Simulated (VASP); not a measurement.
# Al (Fm-3m) in VASP: single point with r2SCAN

Aim: the single point of Al with r2SCAN.

Everything below comes from runs of VASP 6.6.1. Logs are shortened: lines on timing, memory, paths and dates and some standing lists are left out, and cuts for length are marked.

## 1. The cell of the first run

Symmetry: Fm-3m, No. 225, cubic system. Conventional cell: a = 3.992 Å, b = 3.992 Å, c = 3.992 Å, α = 90.00°, β = 90.00°, γ = 90.00°. Al (site symmetry m-3m) has 12 Al at 2.82 Å within 3.7 Å.

## 2. Single point, r2SCAN

POSCAR

```
Al
1.0
    0.0000000000      1.9960989438      1.9960989438
    1.9960989438      0.0000000000      1.9960989438
    1.9960989438      1.9960989438      0.0000000000
Al
1
Direct
    0.0000000000      0.0000000000      0.0000000000
```

INCAR.step1

```
PREC = Accurate ; ENCUT = 550
ISMEAR = 0 ; SIGMA = 0.1
LREAL = False ; LASPH = True
NELM = 120 ; NBANDS = 8
GGA = PE ; ALGO = Normal
EDIFF = 1E-5 ; LWAVE = True
LCHARG = False ; GGA_COMPAT = False
```

INCAR.step2

```
PREC = Accurate ; ENCUT = 550
EDIFF = 1E-6 ; ISMEAR = 0
SIGMA = 0.1 ; LREAL = False
LASPH = True ; NELM = 120
ALGO = Normal ; ISIF = 2
LWAVE = False ; LCHARG = True
METAGGA = R2SCAN ; LMIXTAU = True
LELF = True ; LVHAR = True
NBANDS = 8 ; ISTART = 1
GGA_COMPAT = False
```

KPOINTS

```
regular mesh
0
Gamma
  18 18 18
```

Potentials or basis: VASP PAW PBE potentials, release 64 (Al).

Run with:

```sh
$ cat potpaw_PBE.64/Al/POTCAR > POTCAR
$ cp INCAR.step1 INCAR
$ mpirun -np 1 vasp_std > vasp.out
$ cp INCAR.step2 INCAR
$ mpirun -np 1 vasp_std > vasp.out
```

OUTCAR:

```text
PREC = Accurate
   ENCUT = 550
   EDIFF = 1E-6
   ISMEAR = 0
   LREAL = False
   LASPH = True
   NELM = 120
   ISIF = 2
   METAGGA = R2SCAN
   ISTART = 1

 ion  position               nearest neighbor table
   1  0.000  0.000  0.000-

  LATTYP: Found a face centered cubic cell.
 ALAT       =     3.9921978876

  Lattice vectors:

 A1 = (   0.0000000000,   1.9960989438,   1.9960989438)
 A2 = (   1.9960989438,   0.0000000000,   1.9960989438)
 A3 = (   1.9960989438,   1.9960989438,   0.0000000000)

Analysis of symmetry for initial positions (statically):
=====================================================================
 Subroutine PRICEL returns:
 Original cell was already a primitive cell.

 Routine SETGRP: Setting up the symmetry group for a
 face centered cubic supercell.

 Subroutine GETGRP returns: Found 48 space group operations
 (whereof 48 operations were pure point group operations)
 out of a pool of 48 trial point group operations.

The static configuration has the point symmetry O_h .

Analysis of symmetry for dynamics (positions and initial velocities):
=====================================================================
 Subroutine PRICEL returns:
 Original cell was already a primitive cell.

 Routine SETGRP: Setting up the symmetry group for a
 face centered cubic supercell.

 Subroutine GETGRP returns: Found 48 space group operations
 (whereof 48 operations were pure point group operations)
 out of a pool of 48 trial point group operations.

The dynamic configuration has the point symmetry O_h .

 Subroutine INISYM returns: Found 48 space group operations
 (whereof 48 operations are pure point group operations),
 and found     1 'primitive' translations

----------------------------------------------------------------------------------------

                                     Primitive cell

  volume of cell :      15.9066

  direct lattice vectors                    reciprocal lattice vectors
     0.000000000  1.996098944  1.996098944    -0.250488585  0.250488585  0.250488585
     1.996098944  0.000000000  1.996098944     0.250488585 -0.250488585  0.250488585
     1.996098944  1.996098944  0.000000000     0.250488585  0.250488585 -0.250488585

  length of vectors
     2.822910198  2.822910198  2.822910198     0.433858956  0.433858956  0.433858956

  position of ions in fractional coordinates (direct lattice)
     0.000000000  0.000000000  0.000000000

  ion indices of the primitive-cell ions
   primitive index   ion index
                 1           1

----------------------------------------------------------------------------------------

 KPOINTS: regular mesh

Automatic generation of k-mesh.
 Grid dimensions read from file:
 generate k-points for:   18   18   18

 Generating k-lattice:

  Cartesian coordinates                     Fractional coordinates (reciprocal lattice)
    -0.013916033  0.013916033  0.013916033     0.055555556  0.000000000  0.000000000
     0.013916033 -0.013916033  0.013916033     0.000000000  0.055555556  0.000000000
     0.013916033  0.013916033 -0.013916033     0.000000000  0.000000000  0.055555556

  Length of vectors
     0.024103275  0.024103275  0.024103275

  Shift w.r.t. Gamma in fractional coordinates (k-lattice)
     0.000000000  0.000000000  0.000000000

 Subroutine IBZKPT returns following result:
 ===========================================

 Found    195 irreducible k-points:

 Following reciprocal coordinates:
            Coordinates               Weight
  0.000000  0.000000  0.000000      1.000000
  0.055556  0.000000  0.000000      8.000000
  0.111111  0.000000  0.000000      8.000000
  0.166667  0.000000  0.000000      8.000000
  0.222222  0.000000  0.000000      8.000000
  0.277778  0.000000  0.000000      8.000000
[... 16 lines left out ...]
 -0.277778  0.055556  0.000000     24.000000
 -0.222222  0.055556  0.000000     24.000000
 [... further k-points ...]
   k-points           NKPTS =    195   k-points in BZ     NKDIM =    195   number of bands    NBANDS=      8
   number of dos      NEDOS =    301   number of ions     NIONS =      1
   total plane-waves  NPLWV =  13824
   dimension x,y,z NGX =    24 NGY =   24 NGZ =   24
   dimension x,y,z NGXF=    48 NGYF=   48 NGZF=   48
   ions per type =               1
   NGX,Y,Z   is equivalent  to a cutoff of  14.13, 14.13, 14.13 a.u.
   NGXF,Y,Z  is equivalent  to a cutoff of  28.27, 28.27, 28.27 a.u.
 SYSTEM =  unknown system
   PREC   = accura    normal or accurate (medium, high low for compatibility)
   ISTART =      1    job   : 0-new  1-cont  2-samecut
   ICHARG =      0    charge: 1-file 2-atom 10-const
   ISPIN  =      1    spin polarized calculation?
   LNONCOLLINEAR =      F non collinear calculations
   LSORBIT =      F    spin-orbit coupling
   LASPH  =      T    aspherical Exc in radial PAW
   ENCUT  =  550.0 eV  40.42 Ry    6.36 a.u.   5.40  5.40  5.40*2*pi/ulx,y,z
   NELM   =    120;   NELMIN=  2; NELMDL=  0     # of ELM steps
   EDIFF  = 0.1E-05   stopping-criterion for ELM
   LREAL  =      F    real-space projection
   EDIFFG = 0.1E-04   stopping-criterion for IOM
   NSW    =      0    number of steps for IOM
   IBRION =     -1    ionic relax: 0-MD 1-quasi-New 2-CG
   NFREE  =      0    steps in history (QN), initial steepest desc. (CG)
   ISIF   =      2    stress and relaxation
   ISYM   =      2    0-nonsym 1-usesym 2-fastsym
   POTIM  = 0.5000    time-step for ionic-motion
   TEBEG  =    0.0;   TEEND  =   0.0 temperature during run
   PSTRESS=    0.0 pullay stress
   NELECT =       3.0000    total number of electrons
   NUPDOWN=      -1.0000    fix difference up-down
   EMIN   =  10.00;   EMAX   =-10.00  energy-range for DOS
   EFERMI =   0.00;   METHOD = LEGACY
   ISMEAR =     0;   SIGMA  =   0.10  broadening in eV -4-tet -1-fermi 0-gaus
   EFERMI_NEDOS =   21; number of points for ismear=-14 and -15
   IALGO  =     38    algorithm
   IMIX   =      4    mixing-type and parameters
     AMIX     =   0.40;   BMIX     =  1.00
     AMIX_MAG =   1.60;   BMIX_MAG =  1.00
  volume/ion in A,a.u.               =      15.91       107.34
  Fermi-wavevector in a.u.,A,eV,Ry     =   0.938836  1.774143 11.992359  0.881414
  Thomas-Fermi vector in A             =   2.066088
   LORBIT       =      0    0 simple, 1 ext, 2 COOP (PROOUT), +10 PAW based schemes
   METAGGA = R2SCAN    functional components
   LHFCALC =     F    Hartree Fock is set to
   AEXX    =    0.0000 exact exchange contribution
   IVDW    =     0    specifies the selected vdW correction
   LEPSILON=     F    determine dielectric tensor
   LRPA    =     F    only Hartree local field effects (RPA)
 non-spin polarized calculation
 Gauss-broadening in eV      SIGMA  =   0.10
  energy-cutoff  :      550.00
  volume of cell :       15.91
 maximum number of plane-waves:       486
 NGX is ok and might be reduce to    24

 number of electron       3.0000000 magnetization

 Free energy of the ion-electron system (eV)
  ---------------------------------------------------
  ext. energy  EPLUGINS =         0.00000000
  ---------------------------------------------------
  free energy    TOTEN  =        -6.73692715 eV

  energy without entropy =       -6.73438318  energy(sigma->0) =       -6.73565517

 E-fermi :   8.4068     XC(G=0): -11.0426

 val. band max:        8.3924601933   @ k =  -0.3333   0.4444   0.1111
 cond. band min:       8.4423161000   @ k =  -0.3333   0.3889   0.0556
 fundamental gap:      0.0498559068
 Fermi energy:         8.4068441926

 k-point     1 :       0.0000    0.0000    0.0000
  band No.  band energies     occupation
      1      -3.6965      2.00000
      2      21.9343      0.00000
      3      21.9343      0.00000
      4      21.9343      0.00000
      5      24.1359      0.00000
      6      24.1359      0.00000
      7      24.1359      0.00000
      8      26.0332      0.00000

 k-point     2 :       0.0556    0.0000    0.0000
  band No.  band energies     occupation
      1      -3.6051      2.00000
      2      20.4034      0.00000
      3      21.6780      0.00000
      4      21.6780      0.00000
      5      24.5383      0.00000
      6      24.5383      0.00000
      7      24.5897      0.00000
      8      27.0436      0.00000

 k-point     3 :       0.1111    0.0000    0.0000
  band No.  band energies     occupation
      1      -3.3315      2.00000
      2      18.0218      0.00000
      3      21.1990      0.00000
      4      21.1990      0.00000
      5      24.5634      0.00000
      6      25.4346      0.00000
      7      25.4346      0.00000
      8      27.7646      0.00000

 k-point     4 :       0.1667    0.0000    0.0000
  band No.  band energies     occupation
      1      -2.8766      2.00000
      2      15.6055      0.00000
      3      20.7543      0.00000
      4      20.7543      0.00000
      5      24.3497      0.00000
      6      26.0655      0.00000
      7      26.0655      0.00000
      8      27.0545      0.00000

 k-point     5 :       0.2222    0.0000    0.0000
  band No.  band energies     occupation
      1      -2.2423      2.00000
      2      13.2671      0.00000
      3      20.4193      0.00000
      4      20.4193      0.00000
      5      24.1415      0.00000
      6      25.0698      0.00000
      7      25.0698      0.00000
      8      28.2070      0.00000
[... 177 lines left out ...]
 k-point    22 :      -0.3333    0.0556    0.0000
  band No.  band energies     occupation
      1      -0.0008      2.00000
      2       8.3563      1.52536
      3      18.3474      0.00000
      4      21.3483      0.00000
      5      21.6598      0.00000
      6      23.1023      0.00000
      7      24.7686      0.00000
      8      27.8905      0.00000

 k-point    23 :      -0.2778    0.0556    0.0000
  band No.  band energies     occupation
      1      -1.0421      2.00000
      2      10.3973      0.00000
      3      18.3694      0.00000
      4      21.4791      0.00000
      5      22.4752      0.00000
      6      24.0205      0.00000
      7      24.7403      0.00000
      8      28.7485      0.00000

 k-point    24 :      -0.2222    0.0556    0.0000
  band No.  band energies     occupation
      1      -1.9112      2.00000
      2      12.5711      0.00000
      3      18.5451      0.00000
      4      21.6201      0.00000
      5      23.5539      0.00000
      6      24.6875      0.00000
      7      25.2106      0.00000
      8      27.5560      0.00000

 [... further k-points ...]

------------------------ aborting loop because EDIFF is reached ----------------------------------------

  FORCE on cell =-STRESS in cart. coord.  units (eV):
  Direction    XX          YY          ZZ          XY          YZ          ZX
  --------------------------------------------------------------------------------------
  -------------------------------------------------------------------------------------
  Total       -0.0331447     -0.0331447     -0.0331447     -0.0000000      0.0000000     -0.0000000
  in kB       -3.3384777     -3.3384777     -3.3384777     -0.0000000      0.0000000     -0.0000000
  external PRESSURE =      -3.3384777 kB  Pullay stress =       0.0000000 kB

 VOLUME and BASIS-vectors are now :
 -----------------------------------------------------------------------------
  energy-cutoff  :      550.00
  volume of cell :       15.91
      direct lattice vectors                 reciprocal lattice vectors
     0.000000000  1.996098944  1.996098944    -0.250488585  0.250488585  0.250488585
     1.996098944  0.000000000  1.996098944     0.250488585 -0.250488585  0.250488585
     1.996098944  1.996098944  0.000000000     0.250488585  0.250488585 -0.250488585

 POSITION                                       TOTAL-FORCE (eV/Angst)
 -----------------------------------------------------------------------------------
      0.00000      0.00000      0.00000         0.000000      0.000000      0.000000
 -----------------------------------------------------------------------------------
    total drift:                                0.000000     -0.000000      0.000000

  FREE ENERGIE OF THE ION-ELECTRON SYSTEM (eV)
  ---------------------------------------------------
  free  energy   TOTEN  =        -6.7369271546 eV

  energy  without entropy=       -6.7343831836  energy(sigma->0) =       -6.73565517
```

Wall time 69 s (1 thread of Intel Xeon 8481C, shared host); peak memory 0.15 GiB.

What came out:

```yaml
Free_energy: -6.7369 eV
Pressure: -0.3 GPa
Band_gap_on_the_k_mesh: zero (an odd number of electrons rules out a gap without spin polarisation)
```

Caveat: the PAW data sets were made with another functional, which shifts forces and pressure a little.

The gap in the log of VASP goes by the Fermi energy; the results here count the filled bands.